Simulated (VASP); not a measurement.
Zn, 1 atom in the cell. It takes space group Im-3m (No. 229, cubic). Conventional cell: a = 3.138 Å, b = 3.138 Å, c = 3.138 Å, α = 90.00°, β = 90.00°, γ = 90.00°. Zn (site symmetry m-3m) has 14 Zn at 2.72 to 3.14 Å within 3.6 Å. This isn't the form of Zn at room conditions, which is hcp.

| Quantity | Value |
| --- | --- |
| Program | VASP 6.6.1 |
| Task | single point |
| Functional | r2SCAN50 |
| Potentials or basis | VASP PAW PBE potentials, release 64 (Zn) |
| Cutoff | 520 eV |
| k mesh | 6 × 6 × 6 |
| Occupations | fermi-dirac, width 0.05 eV |
| Spin | no spin polarisation |
| Dipole correction | no |
| Grid for exact exchange (PRECFOCK) | Normal |
| Further INCAR settings | ALGO = Normal; EDIFF = 1e-07; NBANDS = 12 |
| Share of exact exchange | 0.5 |

Potentials or basis: VASP PAW PBE potentials, release 64 (Zn).

Launch:

```bash
$ cat potpaw_PBE.64/Zn/POTCAR > POTCAR
$ cp INCAR.step1 INCAR
$ mpirun -np 1 vasp_std > vasp.out
$ cp INCAR.step2 INCAR
$ mpirun -np 1 vasp_std > vasp.out
```

Hardware: 1 thread of Intel(R) Xeon(R) Platinum 8488C (Sapphire Rapids), on a shared host.

Question: How long does it take, and how much memory?

Answer: Wall time 6.4 min on 1 thread of Intel(R) Xeon(R) Platinum 8488C (Sapphire Rapids), on a shared host, peak memory 0.13 GiB. Counts: k points 16.
